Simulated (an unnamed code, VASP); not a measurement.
## Tl in VASP and in the unnamed code

Contents of POSCAR:

```
Tl
1.0
   -1.9992300000      1.9410000000      1.9410000000
    1.9992300000     -1.9410000000      1.9410000000
    1.9992300000      1.9410000000     -1.9410000000
Tl
1
Direct
    0.0000000000      0.0000000000      0.0000000000
```

INCAR.step1

```
PREC     = Accurate       # precision mode
ENCUT    = 520            # plane-wave cutoff, eV
ISMEAR   = 0              # smearing method
SIGMA    = 0.15           # smearing width, eV
LREAL    = F              # projectors in reciprocal space
LASPH    = T              # aspherical terms in the spheres
NELM     = 60             # most SCF steps
NBANDS   = 12             # bands
GGA      = PE             # functional
ALGO     = Normal         # electronic algorithm
EDIFF    = 1E-4           # SCF threshold, eV
LWAVE    = T              # write WAVECAR
LCHARG   = F              # write CHGCAR
```

The input INCAR.step2:

```
PREC     = Accurate       # precision mode
ENCUT    = 520            # plane-wave cutoff, eV
EDIFF    = 1E-6           # SCF threshold, eV
ISMEAR   = 0              # smearing method
SIGMA    = 0.15           # smearing width, eV
LREAL    = F              # projectors in reciprocal space
LASPH    = T              # aspherical terms in the spheres
NELM     = 60             # most SCF steps
ALGO     = Normal         # electronic algorithm
ISIF     = 2              # what is computed and relaxed
LWAVE    = F              # write WAVECAR
LCHARG   = F              # write CHGCAR
METAGGA  = R2SCAN         # meta-GGA
LMIXTAU  = T            
NBANDS   = 12             # bands
ISTART   = 1
```

File KPOINTS:

```
regular mesh
0
Gamma
  18 18 18
```

Input for the unnamed code:

```yaml
crystal:
  lattice:
    - [-1.99923, 1.941, 1.941]
    - [1.99923, -1.941, 1.941]
    - [1.99923, 1.941, -1.941]
  atoms:
    - { symbol: Tl, position: [0.0, 0.0, 0.0] }
basis:
  ecutwfc: 500
kpoints:
  mp_grid: { grid: [18, 18, 18] }
hamiltonian:
  xc: r2scan
scf:
  occupations: { method: gaussian, width: 0.15 }
output:
  forces: true
  stress: true
  eigenvalues: true
```

Change from the starting cell: strain +0.0300 x Voigt [1, 0, 0, 0, 0, 0], atoms carried along.

Alike in both runs: task single point; functional r2SCAN; k mesh 18 × 18 × 18; occupations gaussian, width 0.15 eV; no spin polarisation.

```csv
,VASP,unnamed code
version,VASP 6.6.1,unnamed code
potentials or method,"VASP PAW PBE potentials, release 64 (Tl_d)","scalar-relativistic, plane waves, PAW"
plane-wave cutoff (eV),520,500
valence electrons in the cell,13,13
```

```csv
,VASP,unnamed code,unnamed code less VASP
gap on the k mesh at the Fermi level (eV),none,none,-
pressure (GPa),-0.1,-0.1,+0.04
"traceless stress, the component that is largest in VASP (GPa)",-0.24,-0.24,-0.001
```

VASP's potentials were made for PBE, not for r2SCAN. A gap of «none» marks a metal or a gap that the smearing closes. With one functional, cell and mesh, what is left measures potentials, basis and numerics.

Spin-orbit coupling is off throughout.

Cost of the runs:

- unnamed code: 23 s of wall time on 1 thread of an Arm Neoverse V1, started by `dft run input.yaml --threads 1 --pin off --max-ram 2560MiB --backend cpu --events-out ev --progress --plain --runs-dir out`.

Each time is that of a single run on a host shared with other jobs, which can slow it. A time includes anything else that the run computed. The unnamed code was a development build. These times show the scale of the cost.
